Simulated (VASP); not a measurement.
# C30O (a cell with a defect) in VASP: single point with PBE

Aim: the single point of C30O (a cell with a defect) with PBE.

Program: VASP 6.6.1. These are calculated values, not measurements. Logs are shortened: lines on timing, memory, paths and dates and some standing lists are left out, and cuts for length are marked.

### Step 1. The cell of the first run

The cell holds a defect, 31 atoms: a = 6.186 Å, b = 6.186 Å, c = 6.186 Å, α = 109.47°, β = 109.47°, γ = 109.47°.

### Step 2. Single point, PBE

INCAR reads:

```
SYSTEM = C30O
PREC = Accurate
ENCUT = 520
EDIFF = 1E-6
ISMEAR = -1
SIGMA = 0.01
LREAL = Auto
LASPH = .True.
NELM = 120
ALGO = Normal
ISIF = 2
LWAVE = .False.
LCHARG = .False.
GGA = PE
NBANDS = 84
NELECT = 127.0
GGA_COMPAT = .False.
```

KPOINTS reads:

```
Automatic mesh
0
Gamma
  1 1 1
  0.25 0.25 0.25
```

POSCAR reads:

```
C30O
1.0
   -3.5716218700      3.5716218700      3.5716218700
    3.5716218700     -3.5716218700      3.5716218700
    3.5716218700      3.5716218700     -3.5716218700
C O
30 1
Direct
    0.0017324524      0.0030197804      0.0022129513
   -0.0009529693      0.2499554687      0.7468372384
   -0.0019107154      0.4968723242      0.4934182582
   -0.0026842502      0.7451572596      0.2482140173
    0.2492076133     -0.0011758601      0.7465541242
    0.2462827687      0.2560664315      0.4909106124
    0.2477324115      0.7451699919     -0.0022602201
    0.4981635317      0.0373676385      0.4986298906
    0.4904607245      0.2560692782      0.2467468261
    0.4929882888      0.4968615667     -0.0014352724
    0.5084242155      0.7463157155      0.7550362294
    0.7460866705     -0.0011886209      0.2496702815
    0.7464007855      0.2499586443     -0.0004683018
    0.7515263727      0.5013450454      0.7519825595
    0.7544548930      0.7463090884      0.5088526033
    0.0002233308      0.0002288508      0.7499677935
   -0.0035565264      0.2472888272      0.4934052521
   -0.0244700648      0.4959246827      0.2440596416
   -0.0022868037      0.7475891926     -0.0018072739
    0.2543300180     -0.0043220935      0.4970476415
    0.2463921153      0.2343048090      0.2468489164
    0.2435731414      0.4958896381     -0.0240539694
    0.2502620361      0.7495180749      0.7431376585
    0.4965790939     -0.0043376978      0.2547908596
    0.4929700887      0.2472919044     -0.0030765105
    0.5001957454      0.4970659199      0.7515206707
    0.7494983155      0.0002188322      0.0006964439
    0.7459975015      0.2490879256      0.7464672332
    0.7510262786      0.4970626124      0.5006148289
    0.7426144694      0.7494899734      0.2507537717
    0.5197357814      0.7176143083      0.5202539479
```

Potentials or basis: VASP PAW PBE potentials, release 64 (C, O).

Started as:

```sh
$ cat potpaw_PBE.64/C/POTCAR potpaw_PBE.64/O/POTCAR > POTCAR
$ mpirun -np 1 vasp_std > vasp.out
```

OUTCAR:

```text
SYSTEM = C30O
   PREC = Accurate
   ENCUT = 520
   EDIFF = 1E-6
   ISMEAR = -1
   LREAL = Auto
   LASPH = .True.
   NELM = 120
   ISIF = 2
   GGA = PE
   NELECT = 127.0

 ion  position               nearest neighbor table
   1  0.002  0.003  0.002-  21 1.49  27 1.55  16 1.55  19 1.56
   2  0.999  0.250  0.747-  22 1.49  16 1.55  17 1.56  28 1.56
   3  0.998  0.497  0.493-  18 1.50  17 1.54  29 1.54  23 1.56
   4  0.997  0.745  0.248-  18 1.49  19 1.55  20 1.56  30 1.59
   5  0.249  0.999  0.747-  25 1.53  23 1.54  20 1.55  16 1.55
   6  0.246  0.256  0.491-  21 1.47  17 1.53  26 1.56  20 1.64
   7  0.248  0.745  0.998-  22 1.49  19 1.55  24 1.56  23 1.59
   8  0.498  0.037  0.499-  20 1.44  24 1.44  28 1.47
   9  0.490  0.256  0.247-  21 1.47  25 1.53  29 1.56  24 1.64
  10  0.493  0.497  0.999-  22 1.50  25 1.54  26 1.54  30 1.56
  11  0.508  0.746  0.755-  31 1.43  26 1.52  27 1.53  23 1.58
  12  0.746  0.999  0.250-  17 1.53  30 1.54  24 1.55  27 1.55
  13  0.746  0.250  1.000-  18 1.49  27 1.55  25 1.56  28 1.56
  14  0.752  0.501  0.752-  19 1.52  28 1.54  26 1.55  29 1.55
  15  0.754  0.746  0.509-  31 1.43  29 1.52  16 1.53  30 1.58
  16  0.000  0.000  0.750-  15 1.53   5 1.55   1 1.55   2 1.55
  17  0.996  0.247  0.493-  12 1.53   6 1.53   3 1.54   2 1.56
  18  0.976  0.496  0.244-  13 1.49   4 1.49   3 1.50
  19  0.998  0.748  0.998-  14 1.52   4 1.55   7 1.55   1 1.56
  20  0.254  0.996  0.497-   8 1.44   5 1.55   4 1.56   6 1.64
  21  0.246  0.234  0.247-   6 1.47   9 1.47   1 1.49
  22  0.244  0.496  0.976-   2 1.49   7 1.49  10 1.50
  23  0.250  0.750  0.743-   5 1.54   3 1.56  11 1.58   7 1.59
  24  0.497  0.996  0.255-   8 1.44  12 1.55   7 1.56   9 1.64
  25  0.493  0.247  0.997-   5 1.53   9 1.53  10 1.54  13 1.56
  26  0.500  0.497  0.752-  11 1.52  10 1.54  14 1.55   6 1.56
  27  0.749  0.000  0.001-  11 1.53  12 1.55   1 1.55  13 1.55
  28  0.746  0.249  0.746-   8 1.47  14 1.54   2 1.56  13 1.56
  29  0.751  0.497  0.501-  15 1.52   3 1.54  14 1.55   9 1.56
  30  0.743  0.749  0.251-  12 1.54  10 1.56  15 1.58   4 1.59
  31  0.520  0.718  0.520-  15 1.43  11 1.43

  LATTYP: Found a body centered cubic cell.
 ALAT       =     7.1432437400

  Lattice vectors:

 A1 = (  -3.5716218700,   3.5716218700,   3.5716218700)
 A2 = (   3.5716218700,  -3.5716218700,   3.5716218700)
 A3 = (   3.5716218700,   3.5716218700,  -3.5716218700)

Analysis of symmetry for initial positions (statically):
=====================================================================
 Subroutine PRICEL returns:
 Original cell was already a primitive cell.

 Routine SETGRP: Setting up the symmetry group for a
 body centered cubic supercell.

 Subroutine GETGRP returns: Found  1 space group operations
 (whereof  1 operations were pure point group operations)
 out of a pool of 48 trial point group operations.

The static configuration has the point symmetry C_1 .

Analysis of symmetry for dynamics (positions and initial velocities):
=====================================================================
 Subroutine PRICEL returns:
 Original cell was already a primitive cell.

 Routine SETGRP: Setting up the symmetry group for a
 body centered cubic supercell.

 Subroutine GETGRP returns: Found  1 space group operations
 (whereof  1 operations were pure point group operations)
 out of a pool of 48 trial point group operations.

The dynamic configuration has the point symmetry C_1 .

 Subroutine INISYM returns: Found  1 space group operations
 (whereof  1 operations are pure point group operations),
 and found     1 'primitive' translations

----------------------------------------------------------------------------------------

                                     Primitive cell

  volume of cell :     182.2453

  direct lattice vectors                    reciprocal lattice vectors
    -3.571621870  3.571621870  3.571621870     0.000000000  0.139992423  0.139992423
     3.571621870 -3.571621870  3.571621870     0.139992423  0.000000000  0.139992423
     3.571621870  3.571621870 -3.571621870     0.139992423  0.139992423  0.000000000

  length of vectors
     6.186230544  6.186230544  6.186230544     0.197979183  0.197979183  0.197979183

  position of ions in fractional coordinates (direct lattice)
     0.001732452  0.003019780  0.002212951
     0.999047031  0.249955469  0.746837238
     0.998089285  0.496872324  0.493418258
     0.997315750  0.745157260  0.248214017
     0.249207613  0.998824140  0.746554124
     0.246282769  0.256066432  0.490910612
[... 23 lines left out ...]
     0.742614469  0.749489973  0.250753772
     0.519735781  0.717614308  0.520253948

  ion indices of the primitive-cell ions
   primitive index   ion index
                 1           1
                 2           2
                 3           3
                 4           4
                 5           5
                 6           6
[... 23 lines left out ...]
                30          30
                31          31

----------------------------------------------------------------------------------------

 KPOINTS: Automatic mesh

Automatic generation of k-mesh.
 Grid dimensions read from file:
 generate k-points for:    1    1    1

 Generating k-lattice:

  Cartesian coordinates                     Fractional coordinates (reciprocal lattice)
     0.000000000  0.139992423  0.139992423     1.000000000  0.000000000  0.000000000
     0.139992423  0.000000000  0.139992423     0.000000000  1.000000000  0.000000000
     0.139992423  0.139992423  0.000000000     0.000000000  0.000000000  1.000000000

  Length of vectors
     0.197979183  0.197979183  0.197979183

  Shift w.r.t. Gamma in fractional coordinates (k-lattice)
     0.250000000  0.250000000  0.250000000

 Subroutine IBZKPT returns following result:
 ===========================================

 Found      1 irreducible k-points:

 Following reciprocal coordinates:
            Coordinates               Weight
  0.250000  0.250000  0.250000      2.000000
   k-points           NKPTS =      1   k-points in BZ     NKDIM =      1   number of bands    NBANDS=     84
   number of dos      NEDOS =    301   number of ions     NIONS =     31
   total plane-waves  NPLWV = 110592
   dimension x,y,z NGX =    48 NGY =   48 NGZ =   48
   dimension x,y,z NGXF=    96 NGYF=   96 NGZF=   96
   ions per type =              30   1
   NGX,Y,Z   is equivalent  to a cutoff of  12.90, 12.90, 12.90 a.u.
   NGXF,Y,Z  is equivalent  to a cutoff of  25.80, 25.80, 25.80 a.u.
 SYSTEM =  C30O
   PREC   = accura    normal or accurate (medium, high low for compatibility)
   ISTART =      0    job   : 0-new  1-cont  2-samecut
   ICHARG =      2    charge: 1-file 2-atom 10-const
   ISPIN  =      1    spin polarized calculation?
   LNONCOLLINEAR =      F non collinear calculations
   LSORBIT =      F    spin-orbit coupling
   LASPH  =      T    aspherical Exc in radial PAW
   ENCUT  =  520.0 eV  38.22 Ry    6.18 a.u.  11.50 11.50 11.50*2*pi/ulx,y,z
   NELM   =    120;   NELMIN=  2; NELMDL= -5     # of ELM steps
   EDIFF  = 0.1E-05   stopping-criterion for ELM
   LREAL  =      T    real-space projection
   EDIFFG = 0.1E-04   stopping-criterion for IOM
   NSW    =      0    number of steps for IOM
   IBRION =     -1    ionic relax: 0-MD 1-quasi-New 2-CG
   NFREE  =      0    steps in history (QN), initial steepest desc. (CG)
   ISIF   =      2    stress and relaxation
   ISYM   =      2    0-nonsym 1-usesym 2-fastsym
   POTIM  = 0.5000    time-step for ionic-motion
   TEBEG  =    0.0;   TEEND  =   0.0 temperature during run
   PSTRESS=    0.0 pullay stress
   NELECT =     127.0000    total number of electrons
   NUPDOWN=      -1.0000    fix difference up-down
   EMIN   =  10.00;   EMAX   =-10.00  energy-range for DOS
   EFERMI =   0.00;   METHOD = LEGACY
   ISMEAR =    -1;   SIGMA  =   0.01  broadening in eV -4-tet -1-fermi 0-gaus
   EFERMI_NEDOS =   21; number of points for ismear=-14 and -15
   IALGO  =     38    algorithm
   IMIX   =      4    mixing-type and parameters
     AMIX     =   0.40;   BMIX     =  1.00
     AMIX_MAG =   1.60;   BMIX_MAG =  1.00
  volume/ion in A,a.u.               =       5.88        39.67
  Fermi-wavevector in a.u.,A,eV,Ry     =   1.451412  2.742770 28.661975  2.106596
  Thomas-Fermi vector in A             =   2.568912
   LORBIT       =      0    0 simple, 1 ext, 2 COOP (PROOUT), +10 PAW based schemes
   GGA     = PE    functional components
   LHFCALC =     F    Hartree Fock is set to
   AEXX    =    0.0000 exact exchange contribution
   IVDW    =     0    specifies the selected vdW correction
   LEPSILON=     F    determine dielectric tensor
   LRPA    =     F    only Hartree local field effects (RPA)
 non-spin polarized calculation
  energy-cutoff  :      520.00
  volume of cell :      182.25
 maximum number of plane-waves:      4904
 NGX is ok and might be reduce to    48

 number of electron     126.9999999 magnetization

 Free energy of the ion-electron system (eV)
  ---------------------------------------------------
  ext. energy  EPLUGINS =         0.00000000
  ---------------------------------------------------
  free energy    TOTEN  =      -259.09813492 eV

  energy without entropy =     -259.08427198  energy(sigma->0) =     -259.09120345

 E-fermi :  11.1186     XC(G=0): -13.0757

 val. band max:       11.1185620405   @ k =   0.2500   0.2500   0.2500
 cond. band min:      11.7628230755   @ k =   0.2500   0.2500   0.2500
 fundamental gap:      0.6442610350
 Fermi energy:        11.1185620405

 k-point     1 :       0.2500    0.2500    0.2500
  band No.  band energies     occupation
      1     -13.8432      2.00000
      2     -10.7659      2.00000
      3     -10.7041      2.00000
      4     -10.3776      2.00000
      5      -9.0189      2.00000
      6      -7.0609      2.00000
[... 67 lines left out ...]
     74      15.6310      0.00000
     75      15.9046      0.00000
 [bands above 75 left out]

------------------------ aborting loop because EDIFF is reached ----------------------------------------

  FORCE on cell =-STRESS in cart. coord.  units (eV):
  Direction    XX          YY          ZZ          XY          YZ          ZX
  --------------------------------------------------------------------------------------
  -------------------------------------------------------------------------------------
  Total       15.8627355     30.4205791     15.8584970     -5.4638541     -5.4787748     10.6247324
  in kB      139.4544104    267.4370957    139.4171485    -48.0344991    -48.1656717     93.4054398
  external PRESSURE =     182.1028849 kB  Pullay stress =       0.0000000 kB

 VOLUME and BASIS-vectors are now :
 -----------------------------------------------------------------------------
  energy-cutoff  :      520.00
  volume of cell :      182.25
      direct lattice vectors                 reciprocal lattice vectors
    -3.571621870  3.571621870  3.571621870     0.000000000  0.139992423  0.139992423
     3.571621870 -3.571621870  3.571621870     0.139992423  0.000000000  0.139992423
     3.571621870  3.571621870 -3.571621870     0.139992423  0.139992423  0.000000000

 POSITION                                       TOTAL-FORCE (eV/Angst)
 -----------------------------------------------------------------------------------
      0.01250      0.00331      0.00907         0.006553     -0.020291      0.009721
     -0.00805      5.34289      1.79354        -0.005571     -0.011179     -0.013724
     -0.02785      3.55246      3.57713         0.003727      0.012906      0.007609
     -0.01409      1.78714      5.33693         0.003042     -0.012556      0.004044
      5.34376     -0.01094      1.79109        -0.007161     -0.003530      0.002762
      1.78829      1.71840      0.04085         0.005567      0.014601     -0.006967
[... 23 lines left out ...]
      0.92015      0.87104      4.43364         0.000647      0.009739     -0.002467
      2.56490      1.15140      2.56120         0.000903     -0.066089      0.000080
 -----------------------------------------------------------------------------------
    total drift:                               -0.043637     -0.063388     -0.044992

  FREE ENERGIE OF THE ION-ELECTRON SYSTEM (eV)
  ---------------------------------------------------
  free  energy   TOTEN  =      -259.0981349219 eV

  energy  without entropy=     -259.0842719783  energy(sigma->0) =     -259.09120345
```

It took 48 s on 1 thread of Intel Xeon (Emerald Rapids), shared host; peak memory 0.3 GiB.

Results:

```
Free energy   : -259.0981 eV
Largest force : 0.134 eV/Å
```

Forces in eV/Å, atoms in the order of the input:
```
C    0.007 -0.020  0.010
C   -0.006 -0.011 -0.014
C    0.004  0.013  0.008
C    0.003 -0.013  0.004
C   -0.007 -0.004  0.003
C    0.006  0.015 -0.007
C    0.006 -0.002 -0.004
C   -0.019  0.025 -0.017
C   -0.008  0.013  0.003
C    0.009  0.008 -0.002
C    0.110  0.003 -0.062
C    0.003  0.001 -0.009
C   -0.015 -0.012 -0.003
C    0.003  0.004  0.002
C   -0.066  0.016  0.116
C   -0.005 -0.007 -0.003
C   -0.001  0.002  0.003
C   -0.022  0.012  0.010
C    0.000 -0.006  0.005
C    0.014 -0.012 -0.009
C    0.023 -0.023  0.024
C    0.016  0.013 -0.018
C   -0.015  0.012  0.005
C   -0.009 -0.016  0.016
C    0.005 -0.002 -0.003
C   -0.025  0.017 -0.022
C    0.001 -0.003 -0.005
C    0.001  0.013  0.003
C   -0.014  0.021 -0.029
C    0.001  0.010 -0.002
O    0.001 -0.066  0.000
```

Caveat: the k points lie up to 1.24 Å⁻¹ apart, too coarse for converged energies and pressures of a metal; the cell carries a net charge on a neutralising background, which shifts energy and pressure; the cell is charged against a uniform background, so pressure and absolute levels hang on convention; an odd number of electrons without spin polarisation forces a metal; a magnetic or distorted state may lie lower.
